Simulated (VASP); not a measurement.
# Na (P6_3/mmc) in VASP: a series of runs

The runs below take Na through single point, with PBEsol.

Everything below comes from runs of VASP 6.6.1. Logs are shortened: lines on timing, memory, paths and dates and some standing lists are left out, and cuts for length are marked.

## (1) The cell of the first run

The structure is hexagonal, space group P6_3/mmc (No. 194). Conventional cell: a = 3.342 Å, b = 3.342 Å, c = 10.701 Å, α = 90.00°, β = 90.00°, γ = 120.00°. Na (site symmetry -6m2) has 12 Na at 3.30 to 3.34 Å within 4.3 Å. Within 4.3 Å of Na (site symmetry -3m) lie 12 Na at 3.30 to 3.34 Å.

This isn't the form of Na at room conditions, which is bcc.

## (2) Single point, PBEsol

The input, INCAR:

```
  PREC = Accurate
  ENCUT = 520
  EDIFF = 1E-6
  ISMEAR = -1
  SIGMA = 0.05
  LREAL = F
  LASPH = T
  NELM = 80
  ALGO = Normal
  ISIF = 2
  LWAVE = F
  LCHARG = F
  GGA = PS
  NBANDS = 22
```

The input, KPOINTS:

```
Automatic mesh
0
Gamma
  8 8 3
```

The input, POSCAR:

```
Na
1.0
    3.3421582809      0.0000000000      0.0000000000
   -1.6710791404      2.8943939747      0.0000000000
    0.0000000000      0.0000000000     10.7010687937
Na
4
Direct
    0.6666666667      0.3333333333      0.7500000000
    0.0000000000      0.0000000000      0.5000000000
    0.3333333333      0.6666666667      0.2500000000
    0.0000000000      0.0000000000      0.0000000000
```

Potentials or basis: VASP PAW PBE potentials, release 64 (Na_pv).

The run is started by

```sh
$ cat potpaw_PBE.64/Na_pv/POTCAR > POTCAR
$ mpirun -np 1 vasp_std > vasp.out
```

OUTCAR:

```text
PREC = Accurate
   ENCUT = 520
   EDIFF = 1E-6
   ISMEAR = -1
   LREAL = F
   LASPH = T
   NELM = 80
   ISIF = 2
   GGA = PS

 ion  position               nearest neighbor table
   1  0.667  0.333  0.750-
   2  0.000  0.000  0.500-
   3  0.333  0.667  0.250-
   4  0.000  0.000  0.000-

  LATTYP: Found a hexagonal cell.
 ALAT       =     3.3421582809
 C/A-ratio  =     3.2018438070

  Lattice vectors:

 A1 = (   3.3421582809,   0.0000000000,   0.0000000000)
 A2 = (  -1.6710791404,   2.8943939747,   0.0000000000)
 A3 = (   0.0000000000,   0.0000000000,  10.7010687937)

Analysis of symmetry for initial positions (statically):
=====================================================================
 Subroutine PRICEL returns:
 Original cell was already a primitive cell.

 Routine SETGRP: Setting up the symmetry group for a
 hexagonal supercell.

 Subroutine GETGRP returns: Found 24 space group operations
 (whereof 12 operations were pure point group operations)
 out of a pool of 24 trial point group operations.

The static configuration has the point symmetry D_3d.
 The point group associated with its full space group is D_6h.

Analysis of symmetry for dynamics (positions and initial velocities):
=====================================================================
 Subroutine PRICEL returns:
 Original cell was already a primitive cell.

 Routine SETGRP: Setting up the symmetry group for a
 hexagonal supercell.

 Subroutine GETGRP returns: Found 24 space group operations
 (whereof 12 operations were pure point group operations)
 out of a pool of 24 trial point group operations.

The dynamic configuration has the point symmetry D_3d.
 The point group associated with its full space group is D_6h.

 Subroutine INISYM returns: Found 24 space group operations
 (whereof 12 operations are pure point group operations),
 and found     1 'primitive' translations

----------------------------------------------------------------------------------------

                                     Primitive cell

  volume of cell :     103.5170

  direct lattice vectors                    reciprocal lattice vectors
     3.342158281  0.000000000  0.000000000     0.299207852  0.172747734  0.000000000
    -1.671079140  2.894393975  0.000000000     0.000000000  0.345495468  0.000000000
     0.000000000  0.000000000 10.701068794     0.000000000  0.000000000  0.093448610

  length of vectors
     3.342158281  3.342158281 10.701068794     0.345495468  0.345495468  0.093448610

  position of ions in fractional coordinates (direct lattice)
     0.666666667  0.333333333  0.750000000
     0.000000000  0.000000000  0.500000000
     0.333333333  0.666666667  0.250000000
     0.000000000  0.000000000  0.000000000

  ion indices of the primitive-cell ions
   primitive index   ion index
                 1           1
                 2           2
                 3           3
                 4           4

----------------------------------------------------------------------------------------

 KPOINTS: Automatic mesh

Automatic generation of k-mesh.
 Grid dimensions read from file:
 generate k-points for:    8    8    3

 Generating k-lattice:

  Cartesian coordinates                     Fractional coordinates (reciprocal lattice)
     0.037400981  0.021593467  0.000000000     0.125000000  0.000000000  0.000000000
     0.000000000  0.043186933  0.000000000     0.000000000  0.125000000  0.000000000
     0.000000000  0.000000000  0.031149537     0.000000000  0.000000000  0.333333333

  Length of vectors
     0.043186933  0.043186933  0.031149537

  Shift w.r.t. Gamma in fractional coordinates (k-lattice)
     0.000000000  0.000000000  0.000000000

 Subroutine IBZKPT returns following result:
 ===========================================

 Found     20 irreducible k-points:

 Following reciprocal coordinates:
            Coordinates               Weight
  0.000000  0.000000  0.000000      1.000000
  0.125000  0.000000  0.000000      6.000000
  0.250000  0.000000  0.000000      6.000000
  0.375000 -0.000000  0.000000      6.000000
  0.500000  0.000000  0.000000      3.000000
  0.125000  0.125000  0.000000      6.000000
[... 12 lines left out ...]
  0.250000  0.250000  0.333333     12.000000
  0.375000  0.250000  0.333333     12.000000
   k-points           NKPTS =     20   k-points in BZ     NKDIM =     20   number of bands    NBANDS=     22
   number of dos      NEDOS =    301   number of ions     NIONS =      4
   total plane-waves  NPLWV =  62720
   dimension x,y,z NGX =    28 NGY =   28 NGZ =   80
   dimension x,y,z NGXF=    56 NGYF=   56 NGZF=  160
   ions per type =               4
   NGX,Y,Z   is equivalent  to a cutoff of  13.93, 13.93, 12.43 a.u.
   NGXF,Y,Z  is equivalent  to a cutoff of  27.86, 27.86, 24.86 a.u.
 SYSTEM =  unknown system
   PREC   = accura    normal or accurate (medium, high low for compatibility)
   ISTART =      0    job   : 0-new  1-cont  2-samecut
   ICHARG =      2    charge: 1-file 2-atom 10-const
   ISPIN  =      1    spin polarized calculation?
   LNONCOLLINEAR =      F non collinear calculations
   LSORBIT =      F    spin-orbit coupling
   LASPH  =      T    aspherical Exc in radial PAW
   ENCUT  =  520.0 eV  38.22 Ry    6.18 a.u.   6.21  6.21 19.90*2*pi/ulx,y,z
   NELM   =     80;   NELMIN=  2; NELMDL= -5     # of ELM steps
   EDIFF  = 0.1E-05   stopping-criterion for ELM
   LREAL  =      F    real-space projection
   EDIFFG = 0.1E-04   stopping-criterion for IOM
   NSW    =      0    number of steps for IOM
   IBRION =     -1    ionic relax: 0-MD 1-quasi-New 2-CG
   NFREE  =      0    steps in history (QN), initial steepest desc. (CG)
   ISIF   =      2    stress and relaxation
   ISYM   =      2    0-nonsym 1-usesym 2-fastsym
   POTIM  = 0.5000    time-step for ionic-motion
   TEBEG  =    0.0;   TEEND  =   0.0 temperature during run
   PSTRESS=    0.0 pullay stress
   NELECT =      28.0000    total number of electrons
   NUPDOWN=      -1.0000    fix difference up-down
   EMIN   =  10.00;   EMAX   =-10.00  energy-range for DOS
   EFERMI =   0.00;   METHOD = LEGACY
   ISMEAR =    -1;   SIGMA  =   0.05  broadening in eV -4-tet -1-fermi 0-gaus
   EFERMI_NEDOS =   21; number of points for ismear=-14 and -15
   IALGO  =     38    algorithm
   IMIX   =      4    mixing-type and parameters
     AMIX     =   0.40;   BMIX     =  1.00
     AMIX_MAG =   1.60;   BMIX_MAG =  1.00
  volume/ion in A,a.u.               =      25.88       174.64
  Fermi-wavevector in a.u.,A,eV,Ry     =   1.058742  2.000733 15.251248  1.120935
  Thomas-Fermi vector in A             =   2.194063
   LORBIT       =      0    0 simple, 1 ext, 2 COOP (PROOUT), +10 PAW based schemes
   GGA     = PS    functional components
   LHFCALC =     F    Hartree Fock is set to
   AEXX    =    0.0000 exact exchange contribution
   IVDW    =     0    specifies the selected vdW correction
   LEPSILON=     F    determine dielectric tensor
   LRPA    =     F    only Hartree local field effects (RPA)
 non-spin polarized calculation
  energy-cutoff  :      520.00
  volume of cell :      103.52
 maximum number of plane-waves:      2812
 NGX is ok and might be reduce to    28

 number of electron      27.9999969 magnetization

 Free energy of the ion-electron system (eV)
  ---------------------------------------------------
  ext. energy  EPLUGINS =         0.00000000
  ---------------------------------------------------
  free energy    TOTEN  =        -5.10071980 eV

  energy without entropy =       -5.08931511  energy(sigma->0) =       -5.09501746

 E-fermi :   1.5677     XC(G=0):  -7.5392

 val. band max:        1.3680205738   @ k =   0.2500   0.2500   0.3333
 cond. band min:       1.6265632701   @ k =   0.3750   0.1250   0.3333
 fundamental gap:      0.2585426962
 Fermi energy:         1.5676553366

 k-point     1 :       0.0000    0.0000    0.0000
  band No.  band energies     occupation
      1     -23.1749      2.00000
      2     -23.1121      2.00000
      3     -23.1120      2.00000
      4     -23.0651      2.00000
      5     -23.0651      2.00000
      6     -23.0566      2.00000
[... 14 lines left out ...]
     21      13.5285      0.00000
     22      13.9566      0.00000

 k-point     2 :       0.1250    0.0000    0.0000
  band No.  band energies     occupation
      1     -23.1685      2.00000
      2     -23.1147      2.00000
      3     -23.1145      2.00000
      4     -23.0773      2.00000
      5     -23.0692      2.00000
      6     -23.0656      2.00000
[... 14 lines left out ...]
     21      11.3946      0.00000
     22      11.4751      0.00000

 k-point     3 :       0.2500    0.0000    0.0000
  band No.  band energies     occupation
      1     -23.1523      2.00000
      2     -23.1296      2.00000
      3     -23.1273      2.00000
      4     -23.1051      2.00000
      5     -23.0956      2.00000
      6     -23.0786      2.00000
[... 14 lines left out ...]
     21       9.6399      0.00000
     22       9.6590      0.00000

 k-point     4 :       0.3750   -0.0000    0.0000
  band No.  band energies     occupation
      1     -23.1549      2.00000
      2     -23.1545      2.00000
      3     -23.1319      2.00000
      4     -23.1273      2.00000
      5     -23.1251      2.00000
      6     -23.0876      2.00000
[... 14 lines left out ...]
     21       8.4794      0.00000
     22       8.9535      0.00000

 k-point     5 :       0.5000    0.0000    0.0000
  band No.  band energies     occupation
      1     -23.1668      2.00000
      2     -23.1645      2.00000
      3     -23.1432      2.00000
      4     -23.1400      2.00000
      5     -23.1072      2.00000
      6     -23.0980      2.00000
[... 317 lines left out ...]
 k-point    18 :       0.3750    0.1250    0.3333
  band No.  band energies     occupation
      1     -23.1564      2.00000
      2     -23.1534      2.00000
      3     -23.1443      2.00000
      4     -23.1413      2.00000
      5     -23.1052      2.00000
      6     -23.0992      2.00000
[... 14 lines left out ...]
     21       7.1764      0.00000
     22       7.7604      0.00000

 k-point    19 :       0.2500    0.2500    0.3333
  band No.  band energies     occupation
      1     -23.1461      2.00000
      2     -23.1438      2.00000
      3     -23.1390      2.00000
      4     -23.1354      2.00000
      5     -23.1102      2.00000
      6     -23.1069      2.00000
[... 14 lines left out ...]
     21       6.9003      0.00000
     22       7.5045      0.00000

 k-point    20 :       0.3750    0.2500    0.3333
  band No.  band energies     occupation
      1     -23.1470      2.00000
      2     -23.1454      2.00000
      3     -23.1375      2.00000
      4     -23.1342      2.00000
      5     -23.1160      2.00000
      6     -23.1138      2.00000
[... 14 lines left out ...]
     21       6.2768      0.00000
     22       6.4920      0.00000

------------------------ aborting loop because EDIFF is reached ----------------------------------------

  FORCE on cell =-STRESS in cart. coord.  units (eV):
  Direction    XX          YY          ZZ          XY          YZ          ZX
  --------------------------------------------------------------------------------------
  -------------------------------------------------------------------------------------
  Total        3.2466210      3.2466210      3.2356938      0.0000000     -0.0000000      0.0000000
  in kB       50.2493401     50.2493401     50.0802142      0.0000000     -0.0000000      0.0000000
  external PRESSURE =      50.1929648 kB  Pullay stress =       0.0000000 kB

 VOLUME and BASIS-vectors are now :
 -----------------------------------------------------------------------------
  energy-cutoff  :      520.00
  volume of cell :      103.52
      direct lattice vectors                 reciprocal lattice vectors
     3.342158281  0.000000000  0.000000000     0.299207852  0.172747734  0.000000000
    -1.671079140  2.894393975  0.000000000     0.000000000  0.345495468  0.000000000
     0.000000000  0.000000000 10.701068794     0.000000000  0.000000000  0.093448610

 POSITION                                       TOTAL-FORCE (eV/Angst)
 -----------------------------------------------------------------------------------
      1.67108      0.96480      8.02580         0.000000     -0.000000      0.000000
      0.00000      0.00000      5.35053         0.000000      0.000000     -0.000000
     -0.00000      1.92960      2.67527        -0.000000      0.000000      0.000000
      0.00000      0.00000      0.00000         0.000000      0.000000     -0.000000
 -----------------------------------------------------------------------------------
    total drift:                                0.000000     -0.000000      0.000000

  FREE ENERGIE OF THE ION-ELECTRON SYSTEM (eV)
  ---------------------------------------------------
  free  energy   TOTEN  =        -5.1007198044 eV

  energy  without entropy=       -5.0893151136  energy(sigma->0) =       -5.09501746
```

Run time: 67 s. Hardware: 1 thread of Intel Xeon 8259CL, shared host; peak memory 0.2 GiB.

Results:

* Free energy: -5.1007 eV
* Pressure: 5.0 GPa
* Band gap on the k mesh: zero (bands 14 and 15 overlap by 3.99 eV)

Levels at points of the mesh, in eV from the Fermi level:
| k point | band 12 | band 13 | band 14 | band 15 | band 16 | band 17 |
| --- | --- | --- | --- | --- | --- | --- |
| (0.00, 0.00, 0.00) | -24.62 | -4.14 | -2.78 | -2.78 | 0.71 | 1.47 |
| (0.50, 0.00, 0.00) | -24.63 | 0.21 | 0.37 | 1.21 | 1.42 | 1.80 |

Caveat: the cell stands under pressure; the PAW data sets were made with another functional, which shifts forces and pressure a little.

## (3) Single point, PBEsol

This run uses another cell than the first one, of 30.30 Å³/atom.

The input, INCAR:

```
SYSTEM = Na
  PREC = Accurate
  ENCUT = 520
  EDIFF = 1E-7
  ISMEAR = -1
  SIGMA = 0.05
  LREAL = .FALSE.
  LASPH = .TRUE.
  NELM = 60
  ALGO = Fast
  ISIF = 2
  LWAVE = .FALSE.
  LCHARG = .FALSE.
  GGA = PS
  NBANDS = 22
```

The input, KPOINTS:

```
regular mesh
0
G
  8 8 3
  0 0 0
```

The input, POSCAR:

```
Na
1.0
    3.5223634039      0.0000000000      0.0000000000
   -1.7611817020      3.0504561892      0.0000000000
    0.0000000000      0.0000000000     11.2815509952
Na
4
Direct
    0.6666666667      0.3333333333      0.7500000000
    0.0000000000      0.0000000000      0.5000000000
    0.3333333333      0.6666666667      0.2500000000
    0.0000000000      0.0000000000      0.0000000000
```

Potentials or basis: VASP PAW PBE potentials, release 64 (Na_pv).

The run is started by

```sh
$ cat potpaw_PBE.64/Na_pv/POTCAR > POTCAR
$ mpirun -np 1 vasp_std > vasp.out
```

It took 2.6 min on 1 thread of Intel Xeon 8259CL, shared host; peak memory 0.2 GiB.

Results (log left out):

```
Free energy            : -5.4715 eV
Pressure               : 2.0 GPa
Band gap on the k mesh : zero (bands 14 and 15 overlap by 3.64 eV)
```

Levels at points of the mesh, in eV from the Fermi level:
| k point | band 12 | band 13 | band 14 | band 15 | band 16 | band 17 |
| --- | --- | --- | --- | --- | --- | --- |
| (0.00, 0.00, 0.00) | -24.65 | -3.74 | -2.52 | -2.52 | 0.67 | 1.30 |
| (0.50, 0.00, 0.00) | -24.66 | 0.22 | 0.33 | 1.13 | 1.28 | 1.64 |

Caveat: the PAW data sets were made with another functional, which shifts forces and pressure a little.

The gap in the log of VASP goes by the Fermi energy; the results here count the filled bands.